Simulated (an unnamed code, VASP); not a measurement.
**Two plane-wave programs on NaH**

File POSCAR:

```
NaH
1.0
    0.0599378072      2.3975122873      2.3975122873
    2.3975122873      0.0599378072      2.3975122873
    2.4574500944      2.4574500944     -0.0000000001
Na H
1 1
Direct
    0.0000000000      0.0000000000      0.0000000000
    0.5000000000      0.5000000000      0.5000000000
```

The input INCAR.step1:

```
SYSTEM = NaH
PREC = Accurate ; ENCUT = 520
ISMEAR = 0 ; SIGMA = 0.01
LREAL = .False. ; LASPH = .True.
NELM = 80 ; NBANDS = 11
GGA = PE ; ALGO = Normal
EDIFF = 1E-4 ; LWAVE = .True.
LCHARG = .False.
```

INCAR.step2

```
SYSTEM = NaH
PREC = Accurate ; ENCUT = 520
EDIFF = 1E-6 ; ISMEAR = 0
SIGMA = 0.01 ; LREAL = .False.
LASPH = .True. ; NELM = 80
ALGO = Normal ; ISIF = 2
LWAVE = .False. ; LCHARG = .False.
METAGGA = R2SCAN ; LMIXTAU = .True.
NBANDS = 11 ; ISTART = 1
```

KPOINTS

```
Automatic mesh
0
Gamma
  10 10 10
  0 0 0
```

Input for the unnamed code:

```yaml
crystal:
  lattice:
    - [0.0599378072, 2.3975122873, 2.3975122873]
    - [2.3975122873, 0.0599378072, 2.3975122873]
    - [2.4574500944, 2.4574500944, -1.0e-10]
  atoms:
    - { symbol: Na, position: [0.0, 0.0, 0.0] }
    - { symbol: H, position: [0.5, 0.5, 0.5] }
kpoints:
  mp_grid: { grid: [10, 10, 10] }
  band_path:
    path:
      - [0.0, 0.0, 0.0]
      - [0.5, 0.0, 0.5]
      - [0.625, 0.25, 0.625]
      - [0.375, 0.375, 0.75]
      - [0.5, 0.5, 0.5]
      - [0.5, 0.25, 0.75]
      - [0.25, -0.479167, -0.229167]
      - [0.0, 0.0, 0.5]
    npoints: 1
hamiltonian:
  xc: r2scan
scf:
  occupations: { method: fixed }
  n_extra_bands: 4
output:
  forces: true
  stress: true
  eigenvalues: true
  write_density: true
  write_potential: true
  elf: true
  volumetric_format: npy
```

Change from the starting cell: shear_xy strain +5.0%.

Alike in both runs: task single point; functional r2SCAN; k mesh 10 × 10 × 10; no spin polarisation.

```csv
,VASP,unnamed code
version,VASP 6.6.1,unnamed code
potentials or method,"VASP PAW PBE potentials, release 64 (Na_pv, H)","plane waves, PAW"
plane-wave cutoff (eV),520,500
occupations,"gaussian, width 0.01 eV",fixed
valence electrons in the cell,8,10
```

|  | VASP | unnamed code | unnamed code less VASP |
| --- | --- | --- | --- |
| gap on the k mesh at the Fermi level (eV) | 4.27 | 4.26 | -0.012 |
| pressure (GPa) | -0.2 | 0.0 | +0.20 |
| traceless stress, the component that is largest in VASP (GPa) | -1.13 | -1.20 | -0.075 |

VASP's potentials were made for PBE, not for r2SCAN. VASP's potentials hold 8 valence electrons a cell and the unnamed code's 10, so a difference there can come from the potentials and not from the codes.

Run times:

- unnamed code: 2.5 s of wall time on 4 threads of an Arm Neoverse V1, started by `dft run input.yaml --threads 4 --pin off --max-ram 4608MiB --backend cpu --events-out ev --progress --plain --runs-dir out`.

Each run was timed once on a host shared with other jobs, which can slow it. A run may also have computed things that aren't shown. The unnamed code was a development build.
